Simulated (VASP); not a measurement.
# ZrC (Fm-3m) in VASP: single point with PBE

Aim: the single point of ZrC with PBE.

All numbers are computed with VASP 6.6.1; they aren't measurements. Logs are shortened: lines on timing, memory, paths and dates and some standing lists are left out, and cuts for length are marked.

## 1. The cell of the first run

Symmetry: Fm-3m, No. 225, cubic system. The conventional cell has a = 4.451 Å, b = 4.451 Å, c = 4.451 Å, α = 90.00°, β = 90.00°, γ = 90.00°. Within 2.9 Å of Zr (site symmetry m-3m) lie 6 C at 2.23 Å. Within 2.9 Å of C (site symmetry m-3m) lie 6 Zr at 2.23 Å.

## 2. Single point, PBE

POSCAR

```
ZrC
1.0
    0.0000000000      2.2254860000      2.2254860000
    2.2254860000      0.0000000000      2.2254860000
    2.2254860000      2.2254860000      0.0000000000
Zr C
1 1
Direct
    0.0000000000      0.0000000000      0.0000000000
    0.5000000000      0.5000000000      0.5000000000
```

INCAR.step1

```
SYSTEM = ZrC
  PREC = Accurate
  ENCUT = 520
  EDIFF = 1E-6
  ISMEAR = 0
  SIGMA = 0.1678
  LREAL = .FALSE.
  LASPH = .TRUE.
  NELM = 120
  ALGO = Normal
  ISIF = 2
  LWAVE = .FALSE.
  LCHARG = .TRUE.
  LMAXMIX = 4
  GGA = PE
  NBANDS = 15
  GGA_COMPAT = .FALSE.
  NEDOS = 2001
  LORBIT = 11
```

KPOINTS.step1

```
regular mesh
0
G
  13 13 13
  0 0 0
```

INCAR.step2

```
SYSTEM = ZrC
  PREC = Accurate
  ENCUT = 520
  EDIFF = 1E-6
  ISMEAR = -5
  SIGMA = 0.1678
  LREAL = .FALSE.
  LASPH = .TRUE.
  NELM = 120
  ALGO = Normal
  ISIF = 2
  LWAVE = .FALSE.
  LCHARG = .FALSE.
  LMAXMIX = 4
  GGA = PE
  LORBIT = 11
  NEDOS = 2001
  ICHARG = 11
  GGA_COMPAT = .FALSE.
```

KPOINTS.step2

```
regular mesh
0
G
  20 20 20
  0 0 0
```

Potentials or basis: VASP PAW PBE potentials, release 64 (Zr_sv, C).

Command:

```sh
$ cat potpaw_PBE.64/Zr_sv/POTCAR potpaw_PBE.64/C/POTCAR > POTCAR
$ cp INCAR.step1 INCAR
$ cp KPOINTS.step1 KPOINTS
$ mpirun -np 1 vasp_std > vasp.out
$ cp INCAR.step2 INCAR
$ cp KPOINTS.step2 KPOINTS
$ mpirun -np 1 vasp_std > vasp.out
```

OUTCAR:

```text
SYSTEM = ZrC
   PREC = Accurate
   ENCUT = 520
   EDIFF = 1E-6
   ISMEAR = -5
   LREAL = .FALSE.
   LASPH = .TRUE.
   NELM = 120
   ISIF = 2
   GGA = PE
   LORBIT = 11
   ICHARG = 11

 ion  position               nearest neighbor table
   1  0.000  0.000  0.000-   2 2.23   2 2.23   2 2.23   2 2.23   2 2.23   2 2.23
   2  0.500  0.500  0.500-   1 2.23   1 2.23   1 2.23   1 2.23   1 2.23   1 2.23

  LATTYP: Found a face centered cubic cell.
 ALAT       =     4.4509720000

  Lattice vectors:

 A1 = (   0.0000000000,   2.2254860000,   2.2254860000)
 A2 = (   2.2254860000,   0.0000000000,   2.2254860000)
 A3 = (   2.2254860000,   2.2254860000,   0.0000000000)

Analysis of symmetry for initial positions (statically):
=====================================================================
 Subroutine PRICEL returns:
 Original cell was already a primitive cell.

 Routine SETGRP: Setting up the symmetry group for a
 face centered cubic supercell.

 Subroutine GETGRP returns: Found 48 space group operations
 (whereof 48 operations were pure point group operations)
 out of a pool of 48 trial point group operations.

The static configuration has the point symmetry O_h .

Analysis of symmetry for dynamics (positions and initial velocities):
=====================================================================
 Subroutine PRICEL returns:
 Original cell was already a primitive cell.

 Routine SETGRP: Setting up the symmetry group for a
 face centered cubic supercell.

 Subroutine GETGRP returns: Found 48 space group operations
 (whereof 48 operations were pure point group operations)
 out of a pool of 48 trial point group operations.

The dynamic configuration has the point symmetry O_h .

 Subroutine INISYM returns: Found 48 space group operations
 (whereof 48 operations are pure point group operations),
 and found     1 'primitive' translations

----------------------------------------------------------------------------------------

                                     Primitive cell

  volume of cell :      22.0447

  direct lattice vectors                    reciprocal lattice vectors
     0.000000000  2.225486000  2.225486000    -0.224670027  0.224670027  0.224670027
     2.225486000  0.000000000  2.225486000     0.224670027 -0.224670027  0.224670027
     2.225486000  2.225486000  0.000000000     0.224670027  0.224670027 -0.224670027

  length of vectors
     3.147312484  3.147312484  3.147312484     0.389139902  0.389139902  0.389139902

  position of ions in fractional coordinates (direct lattice)
     0.000000000  0.000000000  0.000000000
     0.500000000  0.500000000  0.500000000

  ion indices of the primitive-cell ions
   primitive index   ion index
                 1           1
                 2           2

----------------------------------------------------------------------------------------

 KPOINTS: regular mesh

Automatic generation of k-mesh.
 Grid dimensions read from file:
 generate k-points for:   20   20   20

 Generating k-lattice:

  Cartesian coordinates                     Fractional coordinates (reciprocal lattice)
    -0.011233501  0.011233501  0.011233501     0.050000000  0.000000000  0.000000000
     0.011233501 -0.011233501  0.011233501     0.000000000  0.050000000  0.000000000
     0.011233501  0.011233501 -0.011233501     0.000000000  0.000000000  0.050000000

  Length of vectors
     0.019456995  0.019456995  0.019456995

  Shift w.r.t. Gamma in fractional coordinates (k-lattice)
     0.000000000  0.000000000  0.000000000

 TETIRR: Found   1093 inequivalent tetrahedra from    48000

 Subroutine IBZKPT returns following result:
 ===========================================

 Found    256 irreducible k-points:

 Following reciprocal coordinates:
            Coordinates               Weight
  0.000000  0.000000  0.000000      1.000000
  0.050000  0.000000  0.000000      8.000000
  0.100000  0.000000  0.000000      8.000000
  0.150000  0.000000  0.000000      8.000000
  0.200000  0.000000  0.000000      8.000000
  0.250000  0.000000  0.000000      8.000000
[... 16 lines left out ...]
 -0.400000  0.050000  0.000000     24.000000
 -0.350000  0.050000  0.000000     24.000000
 [... further k-points ...]
   k-points           NKPTS =    256   k-points in BZ     NKDIM =    256   number of bands    NBANDS=     12
   number of dos      NEDOS =   2001   number of ions     NIONS =      2
   total plane-waves  NPLWV =  13824
   dimension x,y,z NGX =    24 NGY =   24 NGZ =   24
   dimension x,y,z NGXF=    48 NGYF=   48 NGZF=   48
   ions per type =               1   1
   NGX,Y,Z   is equivalent  to a cutoff of  12.68, 12.68, 12.68 a.u.
   NGXF,Y,Z  is equivalent  to a cutoff of  25.35, 25.35, 25.35 a.u.
 SYSTEM =  ZrC
   PREC   = accura    normal or accurate (medium, high low for compatibility)
   ISTART =      0    job   : 0-new  1-cont  2-samecut
   ICHARG =     11    charge: 1-file 2-atom 10-const
   ISPIN  =      1    spin polarized calculation?
   LNONCOLLINEAR =      F non collinear calculations
   LSORBIT =      F    spin-orbit coupling
   LASPH  =      T    aspherical Exc in radial PAW
   ENCUT  =  520.0 eV  38.22 Ry    6.18 a.u.   5.85  5.85  5.85*2*pi/ulx,y,z
   NELM   =    120;   NELMIN=  2; NELMDL=  0     # of ELM steps
   EDIFF  = 0.1E-05   stopping-criterion for ELM
   LREAL  =      F    real-space projection
   EDIFFG = 0.1E-04   stopping-criterion for IOM
   NSW    =      0    number of steps for IOM
   IBRION =     -1    ionic relax: 0-MD 1-quasi-New 2-CG
   NFREE  =      0    steps in history (QN), initial steepest desc. (CG)
   ISIF   =      2    stress and relaxation
   ISYM   =      2    0-nonsym 1-usesym 2-fastsym
   POTIM  = 0.5000    time-step for ionic-motion
   TEBEG  =    0.0;   TEEND  =   0.0 temperature during run
   PSTRESS=    0.0 pullay stress
   NELECT =      16.0000    total number of electrons
   NUPDOWN=      -1.0000    fix difference up-down
   EMIN   =  10.00;   EMAX   =-10.00  energy-range for DOS
   EFERMI =   0.00;   METHOD = LEGACY
   ISMEAR =    -5;   SIGMA  =   0.17  broadening in eV -4-tet -1-fermi 0-gaus
   EFERMI_NEDOS =   21; number of points for ismear=-14 and -15
   IALGO  =     38    algorithm
   IMIX   =      4    mixing-type and parameters
     AMIX     =   0.40;   BMIX     =  1.00
     AMIX_MAG =   1.60;   BMIX_MAG =  1.00
  volume/ion in A,a.u.               =      11.02        74.38
  Fermi-wavevector in a.u.,A,eV,Ry     =   1.471228  2.780218 29.449968  2.164512
  Thomas-Fermi vector in A             =   2.586389
   LORBIT       =     11    0 simple, 1 ext, 2 COOP (PROOUT), +10 PAW based schemes
   GGA     = PE    functional components
   LHFCALC =     F    Hartree Fock is set to
   AEXX    =    0.0000 exact exchange contribution
   IVDW    =     0    specifies the selected vdW correction
   LEPSILON=     F    determine dielectric tensor
   LRPA    =     F    only Hartree local field effects (RPA)
 non-spin polarized calculation
 Fermi weights with tetrahedron method with Bloechl corrections
  energy-cutoff  :      520.00
  volume of cell :       22.04
 maximum number of plane-waves:       609

 number of electron      16.0000000 magnetization

 Free energy of the ion-electron system (eV)
  ---------------------------------------------------
  ext. energy  EPLUGINS =         0.00000000
  ---------------------------------------------------
  free energy    TOTEN  =       -18.87270485 eV

  energy without entropy =      -18.87270485  energy(sigma->0) =      -18.87270485

 E-fermi :  11.6548     XC(G=0): -12.9641

 val. band max:       11.7343924137   @ k =   0.5000   0.4500   0.0000
 cond. band min:      11.6706797248   @ k =   0.4000   0.3500   0.0000
 fundamental gap:     -0.0637126889
 Fermi energy:        11.6547844997

 k-point     1 :       0.0000    0.0000    0.0000
  band No.  band energies     occupation
      1     -35.9011      2.00000
      2     -13.4473      2.00000
      3     -13.4473      2.00000
      4     -13.4473      2.00000
      5      -0.2132      2.00000
      6      12.5844      0.00000
      7      12.5844      0.00000
      8      12.5844      0.00000
      9      12.7329      0.00000
     10      12.7329      0.00000
     11      12.7329      0.00000
     12      14.9052      0.00000

 k-point     2 :       0.0500    0.0000    0.0000
  band No.  band energies     occupation
      1     -35.8960      2.00000
      2     -13.4893      2.00000
      3     -13.4504      2.00000
      4     -13.4504      2.00000
      5      -0.1365      2.00000
      6      11.9378      0.40414
      7      12.1249     -0.26890
      8      12.1249     -0.20935
      9      12.9347      0.00000
     10      12.9347      0.00000
     11      13.2467      0.00000
     12      15.3083      0.00000

 k-point     3 :       0.1000    0.0000    0.0000
  band No.  band energies     occupation
      1     -35.8813      2.00000
      2     -13.6097      2.00000
      3     -13.4596      2.00000
      4     -13.4596      2.00000
      5       0.0866      2.00000
      6      11.1290      2.02337
      7      11.4182      2.00278
      8      11.4182      1.96201
      9      13.1809      0.00000
     10      13.1809      0.00000
     11      13.6933      0.00000
     12      16.2003      0.00000
[... 286 lines left out ...]
 k-point    23 :      -0.4000    0.0500    0.0000
  band No.  band energies     occupation
      1     -35.7017      2.00000
      2     -14.8589      2.00000
      3     -13.6051      2.00000
      4     -13.5598      2.00000
      5       3.2210      2.00000
      6       6.2276      2.00000
      7       8.2028      2.00000
      8       8.3818      2.00000
      9      16.3329      0.00000
     10      16.3472      0.00000
     11      17.2897      0.00000
     12      20.3738      0.00000

 k-point    24 :      -0.3500    0.0500    0.0000
  band No.  band energies     occupation
      1     -35.7227      2.00000
      2     -14.7255      2.00000
      3     -13.5983      2.00000
      4     -13.5411      2.00000
      5       2.7218      2.00000
      6       6.8048      2.00000
      7       8.3975      2.00000
      8       8.6543      2.00000
      9      15.7094      0.00000
     10      15.7183      0.00000
     11      16.7490      0.00000
     12      21.1842      0.00000

 [... further k-points ...]

------------------------ aborting loop because EDIFF is reached ----------------------------------------

  FORCE on cell =-STRESS in cart. coord.  units (eV):
  Direction    XX          YY          ZZ          XY          YZ          ZX
  --------------------------------------------------------------------------------------
  -------------------------------------------------------------------------------------
  Total        7.2949518      7.2949518      7.2949518      0.0000000      0.0000000     -0.0000000
  in kB      530.1861938    530.1861938    530.1861938      0.0000000      0.0000000     -0.0000000
  external PRESSURE =     530.1861938 kB  Pullay stress =       0.0000000 kB

 VOLUME and BASIS-vectors are now :
 -----------------------------------------------------------------------------
  energy-cutoff  :      520.00
  volume of cell :       22.04
      direct lattice vectors                 reciprocal lattice vectors
     0.000000000  2.225486000  2.225486000    -0.224670027  0.224670027  0.224670027
     2.225486000  0.000000000  2.225486000     0.224670027 -0.224670027  0.224670027
     2.225486000  2.225486000  0.000000000     0.224670027  0.224670027 -0.224670027

 POSITION                                       TOTAL-FORCE (eV/Angst)
 -----------------------------------------------------------------------------------
      0.00000      0.00000      0.00000         0.000000     -0.000000      0.000000
      2.22549      2.22549      2.22549        -0.000000      0.000000      0.000000
 -----------------------------------------------------------------------------------
    total drift:                                0.000000     -0.000000     -0.000000

  FREE ENERGIE OF THE ION-ELECTRON SYSTEM (eV)
  ---------------------------------------------------
  free  energy   TOTEN  =       -18.8727048520 eV

  energy  without entropy=      -18.8727048520  energy(sigma->0) =      -18.87270485

 total charge

# of ion       s       p       d       tot
------------------------------------------
    1        2.210   6.092   1.888  10.191
    2        0.915   1.569   0.000   2.483
--------------------------------------------------
tot          3.125   7.661   1.888  12.674
```

It took 72 s on 1 thread of Intel Xeon (Emerald Rapids), shared host; peak memory 0.2 GiB.

What came out:

| Item | Value |
| --- | --- |
| Valence electrons inside the program's atomic spheres | Zr 10.19; C 2.48 |

Levels at points of the mesh, in eV from the Fermi level:
```csv
k point,band 6,band 7,band 8,band 9,band 10,band 11
"(0.00, 0.00, 0.00)",0.93,0.93,0.93,1.08,1.08,1.08
"(0.50, 0.00, 0.00)",-5.99,-3.58,-3.58,5.38,5.38,6.37
"(0.50, 0.50, 0.00)",-2.39,-1.69,0.24,0.24,5.33,6.88
```
